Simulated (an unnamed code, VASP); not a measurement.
**TiSi3W: VASP beside the unnamed code**

```
CELL_PARAMETERS angstrom
3.64444 0.00000 0.00000
-1.82222 3.15617 0.00000
0.00000 0.00000 7.96501
ATOMIC_POSITIONS crystal
Ti 0.00000 0.00000 0.50000
Si 0.50000 0.00000 0.50000
Si 0.00000 0.50000 0.50000
Si 0.50000 0.50000 0.50000
W 0.00000 0.00000 0.00000
```

Alike in both runs: task relaxation of cell and atoms; functional PBE; k mesh 6 × 6 × 2; occupations gaussian, width 0.1 eV; no spin polarisation.

|  | VASP | unnamed code |
| --- | --- | --- |
| version | VASP 6.6.1 | unnamed code |
| potentials or method | VASP PAW PBE potentials, release 64 (Ti_sv, Si, W_sv) | scalar-relativistic, plane waves, PAW |
| plane-wave cutoff (eV) | 600 | 420 |
| valence electrons in the cell | 38 | 38 |

The unnamed code gave:

* gap on the k mesh at the Fermi level, each at its own relaxed structure (eV): none
* relaxed volume (Å³/atom): 20.46
* relaxed length of the cell vector where the two differ most in proportion (Å): 4.869

Problem. Which values does VASP return?

Solution. gap on the k mesh at the Fermi level, each at its own relaxed structure (eV): none; relaxed volume (Å³/atom): 20.45; relaxed length of the cell vector where the two differ most in proportion (Å): 4.877.

A gap of «none» marks a metal or a gap that the smearing closes.

The k mesh is coarse, so the values compare programs but aren't converged. Spin-orbit coupling is off throughout.

Run times:

|  | VASP | unnamed code |
| --- | --- | --- |
| wall time | not given | 62 s |
| run on | 1 core | 1 thread |
| processor | AMD EPYC 7R13 (Zen 3) | Arm Neoverse V1 |
| launch command | `mpirun -np 1 vasp_std > vasp.out` | `dft run input.yaml --threads 1 --pin off --max-ram 2560MiB --backend cpu --events-out ev --progress --plain --runs-dir out` |

Each run was timed once on a shared host, so it is rough. The unnamed code's time covers its whole relaxation, of 20 steps. The unnamed code was a development build. These times show the scale of the cost.
